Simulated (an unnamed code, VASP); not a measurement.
# Two plane-wave programs on Co

Contents of INCAR:

```
PREC = Accurate
ENCUT = 520
EDIFF = 1E-7
ISMEAR = -1
SIGMA = 0.05
LREAL = False
LASPH = True
NELM = 150
ALGO = Normal
ISIF = 2
LWAVE = False
LCHARG = False
ISPIN = 2
MAGMOM = 1.546
LORBIT = 11
LMAXMIX = 4
NBANDS = 14
```

KPOINTS

```
regular mesh
0
Gamma
  16 16 16
```

File POSCAR:

```
Co
1.0
    2.1610044980      0.0000000000      0.0000000000
    0.0000000000      2.1610044980      0.0000000000
    0.0000000000      0.0000000000      2.1610044980
Co
1
Direct
    0.0000000000      0.0000000000      0.0000000000
```

Input for the unnamed code:

```yaml
crystal:
  lattice:
    - [2.161004498, 0.0, 0.0]
    - [0.0, 2.161004498, 0.0]
    - [0.0, 0.0, 2.161004498]
  atoms:
    - { symbol: Co, position: [0.0, 0.0, 0.0], spin: 1.546 }
hamiltonian:
  xc: lda
  pseudopotentials:
    kind: paw
    paw:
      Co: "pseudopotentials/Co.paw"
basis:
  ecutwfc: 420
  fft_grid_basis: typed
kpoints:
  mp_grid: { grid: [16, 16, 16], shift: [0, 0, 0] }
magnetization:
  spin_polarized: true
scf:
  occupations: { method: fermi_dirac, width: 0.05 }
  lower_state_search: "off"
output:
  stress: true
```

Alike in both runs: task single point; functional LDA; k mesh 16 × 16 × 16; occupations fermi-dirac, width 0.05 eV; collinear spin.

```csv
,VASP,unnamed code
version,VASP 6.6.1,unnamed code
potentials or method,"VASP PAW LDA potentials, release 64 (Co), cutoff 520 eV","plane waves (420 eV) with PAW, scalar-relativistic"
valence electrons in the cell,9,17
```

|  | VASP | unnamed code | unnamed code less VASP |
| --- | --- | --- | --- |
| net moment per atom (μB) | 1.30 | 1.36 | +0.052 |
| size of the moment on the site where the two differ most (μB) | 1.29 | 1.33 | +0.046 |

LDA's correlation is that of Perdew and Zunger in VASP and of Perdew and Wang (1992) in the unnamed code. Site moments also hang on the region over which each program counts them. VASP's potentials hold 9 valence electrons a cell and the unnamed code's 17, so a difference there can come from the potentials and not from the codes.

Cost of the runs:

- unnamed code: 2.1 s of wall time on 2 threads of an Arm Neoverse V2.

Each run was timed once on a shared host, so it is rough. A time includes anything else that the run computed. The unnamed code was a development build. These times show the scale of the cost.
